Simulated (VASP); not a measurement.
# MgO in VASP: notebook, part 3 of 3

VASP 6.6.1. The steps go on from the part before.

### Step 6. Single point, PBE

INCAR reads:

```
SYSTEM = MgO
  PREC = Accurate
  ENCUT = 520
  EDIFF = 1E-6
  ISMEAR = 0
  SIGMA = 0.02
  LREAL = .FALSE.
  LASPH = .TRUE.
  NELM = 120
  ALGO = Normal
  ISIF = 2
  LWAVE = .FALSE.
  LCHARG = .TRUE.
  LDIPOL = .TRUE.
  IDIPOL = 3
  DIPOL = 0.5 0.5 0.500
  GGA = PE
  LELF = .TRUE.
  LVHAR = .TRUE.
  LVACPOTAV = .TRUE.
  NBANDS = 11
  GGA_COMPAT = .FALSE.
  NELMDL = -8
```

KPOINTS reads:

```
Automatic mesh
0
G
  9 9 1
  0 0 0
```

POSCAR reads:

```
MgO
1.0
    3.2210000000      0.0000000000      0.0000000000
   -1.6105000000      2.7894678256      0.0000000000
    0.0000000000      0.0000000000     28.0000000000
Mg O
1 1
Direct
    0.3333333333      0.6666666667      0.5127500000
    0.6666666667      0.3333333333      0.4872500000
```

Potentials or basis: VASP PAW PBE potentials, release 64 (Mg, O).

Launch:

```
$ cat potpaw_PBE.64/Mg/POTCAR potpaw_PBE.64/O/POTCAR > POTCAR
$ mpirun -np 1 vasp_std > vasp.out
```

OUTCAR:

```text
SYSTEM = MgO
   PREC = Accurate
   ENCUT = 520
   EDIFF = 1E-6
   ISMEAR = 0
   LREAL = .FALSE.
   LASPH = .TRUE.
   NELM = 120
   ISIF = 2
   GGA = PE
   NELMDL = -8

 ion  position               nearest neighbor table
   1  0.333  0.667  0.513-   2 1.99   2 1.99   2 1.99
   2  0.667  0.333  0.487-   1 1.99   1 1.99   1 1.99

  LATTYP: Found a hexagonal cell.
 ALAT       =     3.2210000000
 C/A-ratio  =     8.6929524992

  Lattice vectors:

 A1 = (   3.2210000000,   0.0000000000,   0.0000000000)
 A2 = (  -1.6105000000,   2.7894678256,   0.0000000000)
 A3 = (   0.0000000000,   0.0000000000,  28.0000000000)

Analysis of symmetry for initial positions (statically):
=====================================================================
 Subroutine PRICEL returns:
 Original cell was already a primitive cell.

 Routine SETGRP: Setting up the symmetry group for a
 hexagonal supercell.

 Subroutine GETGRP returns: Found  6 space group operations
 (whereof  6 operations were pure point group operations)
 out of a pool of 24 trial point group operations.

The static configuration has the point symmetry C_3v.

Analysis of symmetry for dynamics (positions and initial velocities):
=====================================================================
 Subroutine PRICEL returns:
 Original cell was already a primitive cell.

 Routine SETGRP: Setting up the symmetry group for a
 hexagonal supercell.

 Subroutine GETGRP returns: Found  6 space group operations
 (whereof  6 operations were pure point group operations)
 out of a pool of 24 trial point group operations.

The dynamic configuration has the point symmetry C_3v.

 Subroutine INISYM returns: Found  6 space group operations
 (whereof  6 operations are pure point group operations),
 and found     1 'primitive' translations

----------------------------------------------------------------------------------------

                                     Primitive cell

  volume of cell :     251.5765

  direct lattice vectors                    reciprocal lattice vectors
     3.221000000  0.000000000  0.000000000     0.310462589  0.179245659  0.000000000
    -1.610500000  2.789467826  0.000000000     0.000000000  0.358491319  0.000000000
     0.000000000  0.000000000 28.000000000     0.000000000  0.000000000  0.035714286

  length of vectors
     3.221000000  3.221000000 28.000000000     0.358491319  0.358491319  0.035714286

  position of ions in fractional coordinates (direct lattice)
     0.333333333  0.666666667  0.512750000
     0.666666667  0.333333333  0.487250000

  ion indices of the primitive-cell ions
   primitive index   ion index
                 1           1
                 2           2

----------------------------------------------------------------------------------------

 KPOINTS: Automatic mesh

Automatic generation of k-mesh.
 Grid dimensions read from file:
 generate k-points for:    9    9    1

 Generating k-lattice:

  Cartesian coordinates                     Fractional coordinates (reciprocal lattice)
     0.034495843  0.019916184  0.000000000     0.111111111  0.000000000  0.000000000
     0.000000000  0.039832369  0.000000000     0.000000000  0.111111111  0.000000000
     0.000000000  0.000000000  0.035714286     0.000000000  0.000000000  1.000000000

  Length of vectors
     0.039832369  0.039832369  0.035714286

  Shift w.r.t. Gamma in fractional coordinates (k-lattice)
     0.000000000  0.000000000  0.000000000

 Subroutine IBZKPT returns following result:
 ===========================================

 Found     12 irreducible k-points:

 Following reciprocal coordinates:
            Coordinates               Weight
  0.000000  0.000000  0.000000      1.000000
  0.111111 -0.000000  0.000000      6.000000
  0.222222 -0.000000  0.000000      6.000000
  0.333333 -0.000000  0.000000      6.000000
  0.444444 -0.000000  0.000000      6.000000
  0.111111  0.111111  0.000000      6.000000
  0.222222  0.111111  0.000000     12.000000
  0.333333  0.111111  0.000000     12.000000
  0.444444  0.111111  0.000000      6.000000
  0.222222  0.222222  0.000000      6.000000
  0.333333  0.222222  0.000000     12.000000
  0.333333  0.333333  0.000000      2.000000
   k-points           NKPTS =     12   k-points in BZ     NKDIM =     12   number of bands    NBANDS=     11
   number of dos      NEDOS =    301   number of ions     NIONS =      2
   total plane-waves  NPLWV = 120960
   dimension x,y,z NGX =    24 NGY =   24 NGZ =  210
   dimension x,y,z NGXF=    48 NGYF=   48 NGZF=  420
   ions per type =               1   1
   NGX,Y,Z   is equivalent  to a cutoff of  12.39, 12.39, 12.47 a.u.
   NGXF,Y,Z  is equivalent  to a cutoff of  24.77, 24.77, 24.94 a.u.
 SYSTEM =  MgO
   PREC   = accura    normal or accurate (medium, high low for compatibility)
   ISTART =      0    job   : 0-new  1-cont  2-samecut
   ICHARG =      2    charge: 1-file 2-atom 10-const
   ISPIN  =      1    spin polarized calculation?
   LNONCOLLINEAR =      F non collinear calculations
   LSORBIT =      F    spin-orbit coupling
   LASPH  =      T    aspherical Exc in radial PAW
   ENCUT  =  520.0 eV  38.22 Ry    6.18 a.u.   5.99  5.99 52.06*2*pi/ulx,y,z
   NELM   =    120;   NELMIN=  2; NELMDL= -8     # of ELM steps
   EDIFF  = 0.1E-05   stopping-criterion for ELM
   LREAL  =      F    real-space projection
[... 7 lines left out ...]
   TEBEG  =    0.0;   TEEND  =   0.0 temperature during run
   PSTRESS=    0.0 pullay stress
   NELECT =       8.0000    total number of electrons
   NUPDOWN=      -1.0000    fix difference up-down
   EMIN   =  10.00;   EMAX   =-10.00  energy-range for DOS
   EFERMI =   0.00;   METHOD = LEGACY
   ISMEAR =     0;   SIGMA  =   0.02  broadening in eV -4-tet -1-fermi 0-gaus
   EFERMI_NEDOS =   21; number of points for ismear=-14 and -15
   IALGO  =     38    algorithm
   IMIX   =      4    mixing-type and parameters
     AMIX     =   0.40;   BMIX     =  1.00
     AMIX_MAG =   1.60;   BMIX_MAG =  1.00
  volume/ion in A,a.u.               =     125.79       848.86
  Fermi-wavevector in a.u.,A,eV,Ry     =   0.518658  0.980122  3.660057  0.269007
  Thomas-Fermi vector in A             =   1.535658
   LORBIT       =      0    0 simple, 1 ext, 2 COOP (PROOUT), +10 PAW based schemes
   GGA     = PE    functional components
   LHFCALC =     F    Hartree Fock is set to
   AEXX    =    0.0000 exact exchange contribution
   IVDW    =     0    specifies the selected vdW correction
   LEPSILON=     F    determine dielectric tensor
   LRPA    =     F    only Hartree local field effects (RPA)
 non-spin polarized calculation
 Gauss-broadening in eV      SIGMA  =   0.02
  energy-cutoff  :      520.00
  volume of cell :      251.58
 maximum number of plane-waves:      6852
 NGX is ok and might be reduce to    24
   NGX = 11   NGY = 11   NGZ =105

 number of electron       8.0000004 magnetization

 dipolmoment           0.000000      0.000000     -0.261474 electrons x Angstroem

 Free energy of the ion-electron system (eV)
  ---------------------------------------------------
  ext. energy  EPLUGINS =         0.00000000
  ---------------------------------------------------
  free energy    TOTEN  =        -9.77697323 eV

  energy without entropy =       -9.77697323  energy(sigma->0) =       -9.77697323

 E-fermi :  -4.9723     XC(G=0):  -1.4868

 val. band max:       -5.0702598193   @ k =   0.0000   0.0000   0.0000
 cond. band min:      -4.0640061187   @ k =   0.0000   0.0000   0.0000
 fundamental gap:      1.0062537006
 Fermi energy:        -4.9722907769

 k-point     1 :       0.0000    0.0000    0.0000
  band No.  band energies     occupation
      1     -20.5566      2.00000
      2      -7.1510      2.00000
      3      -5.0703      2.00000
      4      -5.0703      2.00000
      5      -4.0640      0.00000
      6      -1.9610      0.00000
      7      -1.3850      0.00000
      8      -0.3800      0.00000
      9       0.8954      0.00000
     10       2.1222      0.00000
     11       2.9955      0.00000
[... 141 lines left out ...]
 k-point    12 :       0.3333    0.3333    0.0000
  band No.  band energies     occupation
      1     -20.0809      2.00000
      2      -6.6722      2.00000
      3      -6.5161      2.00000
      4      -5.4849      2.00000
      5       0.3969      0.00000
      6       0.4648      0.00000
      7       1.7379      0.00000
      8       4.2191      0.00000
      9       4.3779      0.00000
     10       4.4772      0.00000
     11       4.8978      0.00000

------------------------ aborting loop because EDIFF is reached ----------------------------------------

  FORCE on cell =-STRESS in cart. coord.  units (eV):
  Direction    XX          YY          ZZ          XY          YZ          ZX
  --------------------------------------------------------------------------------------
  -------------------------------------------------------------------------------------
  Total       -0.0882754     -0.0882754     -2.3393482     -0.0000000      0.0000000      0.0000000
  in kB       -0.5621862     -0.5621862    -14.8982528     -0.0000000      0.0000000      0.0000000
  external PRESSURE =      -5.3408751 kB  Pullay stress =       0.0000000 kB

 VOLUME and BASIS-vectors are now :
 -----------------------------------------------------------------------------
  energy-cutoff  :      520.00
  volume of cell :      251.58
      direct lattice vectors                 reciprocal lattice vectors
     3.221000000  0.000000000  0.000000000     0.310462589  0.179245659  0.000000000
    -1.610500000  2.789467826  0.000000000     0.000000000  0.358491319  0.000000000
     0.000000000  0.000000000 28.000000000     0.000000000  0.000000000  0.035714286

 POSITION                                       TOTAL-FORCE (eV/Angst)
 -----------------------------------------------------------------------------------
     -0.00000      1.85965     14.35700         0.000000     -0.000000     -3.281300
      1.61050      0.92982     13.64300        -0.000000      0.000000      3.281300
 -----------------------------------------------------------------------------------
    total drift:                               -0.000000      0.000000     -0.000164

  FREE ENERGIE OF THE ION-ELECTRON SYSTEM (eV)
  ---------------------------------------------------
  free  energy   TOTEN  =        -9.7769732332 eV

  energy  without entropy=       -9.7769732332  energy(sigma->0) =       -9.77697323

 vacuum level on the upper side and lower side of the slab        -1.955         3.312
```

OSZICAR:

```text
N       E                     dE             d eps       ncg     rms          rms(c)
DAV:   1     0.603781641762E+02    0.60378E+02   -0.25121E+03   288   0.453E+02
DAV:   2    -0.381602136084E+01   -0.64194E+02   -0.56180E+02   414   0.985E+01
DAV:   3    -0.133723748243E+02   -0.95564E+01   -0.95442E+01   343   0.496E+01
[... 19 lines left out ...]
DAV:  23    -0.977696080766E+01   -0.67680E-05   -0.13290E-07   331   0.160E-03    0.108E-03
DAV:  24    -0.977696904076E+01   -0.82331E-05   -0.10174E-06   294   0.241E-03    0.427E-04
DAV:  25    -0.977697161546E+01   -0.25747E-05   -0.78947E-08   300   0.842E-04    0.193E-04
DAV:  26    -0.977697297085E+01   -0.13554E-05   -0.29983E-08   294   0.567E-04    0.593E-05
DAV:  27    -0.977697323322E+01   -0.26237E-06   -0.34545E-09   317   0.179E-04
   1 F= -.97769732E+01 E0= -.97769732E+01  d E =-.105699E-13
```

Run time: 2.1 min. Hardware: 1 thread of Intel Xeon 8481C, shared host; peak memory 0.34 GiB.

What came out:

- Free energy: -9.7770 eV
- Largest force: 3.281 eV/Å
- Band gap on the k mesh: 1.01 eV

Forces on the atoms (eV/Å):
```
Mg   0.000  0.000 -3.281
O    0.000  0.000  3.281
```

### Step 7. Overview

| cell | gap on the mesh (eV) | largest force (eV/Å) |
| --- | --- | --- |
| a = 3.221, b = 3.221, c = 28.000 Å, angles 90.0, 90.0, 120.0°, 2 atoms, atomic positions A | 0.02 | 4.43 |
| a = 3.179, b = 3.179, c = 28.000 Å, angles 90.0, 90.0, 120.0°, 2 atoms, atomic positions B | 2.18 | 1.83 |
| a = 3.434, b = 3.434, c = 28.000 Å, angles 90.0, 90.0, 120.0°, 2 atoms, atomic positions C | 1.76 | 2.86 |
| a = 3.221, b = 3.221, c = 28.000 Å, angles 90.0, 90.0, 120.0°, 2 atoms, atomic positions D | 2.73 | 1.28 |
| a = 3.221, b = 3.221, c = 28.000 Å, angles 90.0, 90.0, 120.0°, 2 atoms, atomic positions E | 1.01 | 3.28 |

Alike in all rows: task single point; level PBE; potentials or basis VASP PAW PBE potentials, release 64 (Mg, O); no spin polarisation; k mesh 9 × 9 × 1; cutoff (eV) 520; smearing gaussian 0.02 eV.

Caveats: semilocal functionals underestimate gaps, and a narrow one can read as zero (at least some runs).

Absolute energies hang on the potentials; compare differences alone.
